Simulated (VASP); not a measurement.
Here is a VASP 6.6.1 calculation.

The input POSCAR:

```
H2O
1.0
   10.0000000000      0.0000000000      0.0000000000
    0.0000000000     11.0000000000      0.0000000000
    0.0000000000      0.0000000000     10.0000000000
O H
1 2
Direct
    0.4628400000      0.5292090900      0.4823100000
    0.5397600000      0.5608636400      0.5279000000
    0.4767300000      0.4429545500      0.4789000000
```

INCAR.step1

```
SYSTEM = H2O
ISMEAR = 0
SIGMA = 0.03
LWAVE = .TRUE.
LCHARG = .TRUE.
ISIF = 0
NELM = 100
ALGO = Normal
PREC = Accurate
LASPH = .TRUE.
LREAL = .FALSE.
EDIFF = 1E-5
GGA_COMPAT = .FALSE.
ENCUT = 520
EFERMI = MIDGAP
NELMDL = -8
GGA = PE
```

Contents of INCAR.step2:

```
SYSTEM = H2O
GGA = AM
ISMEAR = 0
SIGMA = 0.03
LWAVE = .FALSE.
LCHARG = .FALSE.
ISIF = 0
NELM = 100
ALGO = All
PREC = Accurate
LASPH = .TRUE.
LREAL = .FALSE.
EDIFF = 1E-6
GGA_COMPAT = .FALSE.
ENCUT = 520
EFERMI = MIDGAP
NELMDL = -8
ISTART = 1
ISEARCH = 1
```

KPOINTS

```
k-points
0
Gamma
  1 1 1
```

Potentials or basis: VASP PAW PBE potentials, release 64 (O, H).

Run with:

```console
$ cat potpaw_PBE.64/O/POTCAR potpaw_PBE.64/H/POTCAR > POTCAR
$ cp INCAR.step1 INCAR
$ mpirun -np 1 vasp_gam > vasp.out
$ cp INCAR.step2 INCAR
$ mpirun -np 1 vasp_gam > vasp.out
```

**Question.** What does it give for the gap between the frontier levels?

**Answer.** 8.84 eV.

**Question.** Estimate the largest force.

**Answer.** 0.832 eV/Å.

Forces in eV/Å, atoms in the order of the input:
```
O   -0.647  0.429 -0.301
H    0.565  0.283  0.338
H    0.082 -0.711 -0.037
```

Caveat: the PAW data sets were made with another functional, which shifts forces and pressure a little.

Time and hardware: the AM05 single point behind this (3 atoms in its input) took 17 min (wall time) on one MPI rank of AMD EPYC 7R43 (Zen 3). The host was shared with other jobs.
